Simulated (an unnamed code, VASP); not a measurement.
TiHg3Sb2: VASP beside the unnamed code

The input INCAR:

```
SYSTEM = TiHg3Sb2
PREC = Accurate
ENCUT = 600
EDIFF = 1E-6
ISMEAR = 0
SIGMA = 0.1
LREAL = .False.
LASPH = .True.
NELM = 100
ALGO = Normal
ISIF = 3
LWAVE = .False.
LCHARG = .False.
GGA = PE
IBRION = 2
NSW = 90
EDIFFG = -0.04
```

Contents of KPOINTS:

```
regular mesh
0
Gamma
  4 4 2
  0 0 0
```

Contents of POSCAR:

```
TiHg3Sb2
1.0
    4.0236835700      0.0000000000      0.0000000000
    0.0000000000      4.0236835700      0.0000000000
    0.0000000000      0.0000000000      8.5422250000
Ti Hg Sb
1 3 2
Direct
    0.0000000000      0.0000000000      0.6251500200
    0.5000000000      0.0000000000      0.9985610200
    0.0000000000      0.5000000000      0.9985610200
    0.5000000000      0.5000000000      0.3788870000
    0.5000000000      0.5000000000      0.7286009800
    0.0000000000      0.0000000000      0.2702390000
```

Input for the unnamed code:

```yaml
crystal:
  lattice:
    - [4.02368357, 0.0, 0.0]
    - [0.0, 4.02368357, 0.0]
    - [0.0, 0.0, 8.542225]
  atoms:
    - { symbol: Ti, position: [0.0, 0.0, 0.62515002] }
    - { symbol: Hg, position: [0.5, 0.0, 0.99856102] }
    - { symbol: Hg, position: [0.0, 0.5, 0.99856102] }
    - { symbol: Hg, position: [0.5, 0.5, 0.378887] }
    - { symbol: Sb, position: [0.5, 0.5, 0.72860098] }
    - { symbol: Sb, position: [0.0, 0.0, 0.270239] }
basis:
  ecutwfc: 420
kpoints:
  mp_grid: { grid: [4, 4, 2] }
hamiltonian:
  xc: pbe
scf:
  occupations: { method: gaussian, width: 0.1 }
  lower_state_search: "off"
output:
  forces: true
  stress: true
  eigenvalues: true
relax:
  adjacent_minimum: "off"
  f_tol: 0.04
  max_steps: 70
  cell: { stress_tol: 0.4 }
```

Change from the starting cell: species swapped into the Zr2As3S type (P4mm, No. 99).

Alike in both runs: task relaxation of cell and atoms; functional PBE; k mesh 4 × 4 × 2; occupations gaussian, width 0.1 eV; no spin polarisation.

```csv
,VASP,unnamed code
version,VASP 6.6.1,unnamed code
potentials or method,"VASP PAW PBE potentials, release 64 (Ti_sv, Hg, Sb), cutoff 600 eV","scalar-relativistic, plane waves, PAW"
valence electrons in the cell,58,102
```

The unnamed code gave:

| Item | Value |
| --- | --- |
| gap on the k mesh at the Fermi level, each at its own relaxed structure (eV) | none |
| relaxed volume (Å³/atom) | 27.38 |
| relaxed cell length with the largest relative difference (Å) | 10.031 |

Question: Estimate VASP's values.

Answer: gap on the k mesh at the Fermi level, each at its own relaxed structure (eV): none; relaxed volume (Å³/atom): 27.52; relaxed cell length with the largest relative difference (Å): 10.055.

A gap of «none» marks a metal or a gap that the smearing closes. VASP's potentials hold 58 valence electrons a cell and the unnamed code's 102, so a difference there can come from the potentials and not from the codes.

The k mesh is coarse, so the values compare programs but aren't converged. Neither program's run includes spin-orbit coupling. Noted on VASP's run: the volume moved by over 15 %.

Time and hardware:

- unnamed code: 204 s of wall time on 1 thread of an Arm Neoverse N1, started by `dft run input.yaml --threads 1 --pin off --max-ram 2560MiB --backend cpu --events-out ev --progress --plain --runs-dir out`.

Each time is that of a single run on a shared host, so it is rough. The unnamed code's time covers its whole relaxation, of 11 steps. The unnamed code was a development build.
